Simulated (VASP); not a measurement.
The system is Cd3Te2Se.

```xyz
12
Lattice="4.2993 0.0000 0.0000 -2.1497 3.7233 0.0000 0.0000 0.0000 21.1633" Properties=species:S:1:pos:R:3 pbc="T T T"
Cd    0.0000    2.4822    0.0026
Cd    0.0000    2.4822    7.0570
Cd    0.0000    2.4822   14.1115
Cd    2.1497    1.2411    3.5298
Cd    2.1497    1.2411   10.5842
Cd    2.1497    1.2411   17.6387
Te    0.0000    2.4822    9.6973
Te    0.0000    2.4822   16.7517
Te    2.1497    1.2411    6.1701
Te    2.1497    1.2411   20.2790
Se    0.0000    2.4822    2.6428
Se    2.1497    1.2411   13.2245
```

| Property | Result |
| --- | --- |
| Program | VASP 6.6.1 |
| Task | relaxation of cell and atoms |
| Functional | PBE |
| Potentials or basis | VASP PAW PBE potentials, release 64 (Cd, Te, Se) |
| Cutoff | 600 eV |
| k mesh | 6 × 6 × 1 |
| Occupations | gaussian, width 0.1 eV |
| Spin | no spin polarisation |

At the start: pressure 11.7 GPa; volume 28.23 Å³/atom.

Problem. How do energy, volume and symmetry change on relaxing?

Solution. Over 10 steps the energy falls by 201.0 meV/atom and the volume is 34.10 Å³/atom (+20.8 %); space group P6_3mc (No. 186, to 0.1 Å) before and after.

The path:
| step | energy change (eV) | largest force (eV/Å) | pressure (GPa) | volume (Å³) |
| --- | --- | --- | --- | --- |
| 1 | 0.0000 | 1.0271 | 11.70 | 338.77 |
| 2 | -1.9680 | 0.2596 | -2.73 | 450.22 |
| 3 | -2.3034 | 0.4161 | -0.03 | 412.09 |
| 4 | -2.3035 | 0.4082 | -0.17 | 413.65 |
| 5 | -2.3356 | 0.3226 | -0.14 | 412.93 |
| 6 | -2.3923 | 0.1900 | 0.00 | 410.77 |
| 7 | -2.3972 | 0.2080 | 0.08 | 409.87 |
| 8 | -2.4100 | 0.1030 | -0.09 | 411.08 |
| 9 | -2.4104 | 0.0855 | -0.10 | 411.30 |
| 10 | -2.4122 | 0.0105 | 0.08 | 409.21 |

Final structure:
```
Cd Te Se
1.0
     4.58379    0.00000    0.00000
    -2.29190    3.96968    0.00000
     0.00000    0.00000   22.48879
Cd Te Se
6 4 2
Direct
  0.33333 0.66667 0.00640
  0.33333 0.66667 0.33363
  0.33333 0.66667 0.66020
  0.66667 0.33333 0.16020
  0.66667 0.33333 0.50640
  0.66667 0.33333 0.83363
  0.33333 0.66667 0.46084
  0.33333 0.66667 0.78789
  0.66667 0.33333 0.28789
  0.66667 0.33333 0.96084
  0.33333 0.66667 0.12604
  0.66667 0.33333 0.62604
```

Caveat: the volume moved by over 15 % at a fixed basis, so the end points are rough.

Cost: the PBE cell relaxation behind this (12 atoms in its input) took 54 min on one MPI rank of Intel Xeon Platinum 8259CL (Skylake/Cascade Lake). The command was `mpirun -np 1 vasp_std > vasp.out`. The host was shared with other jobs.
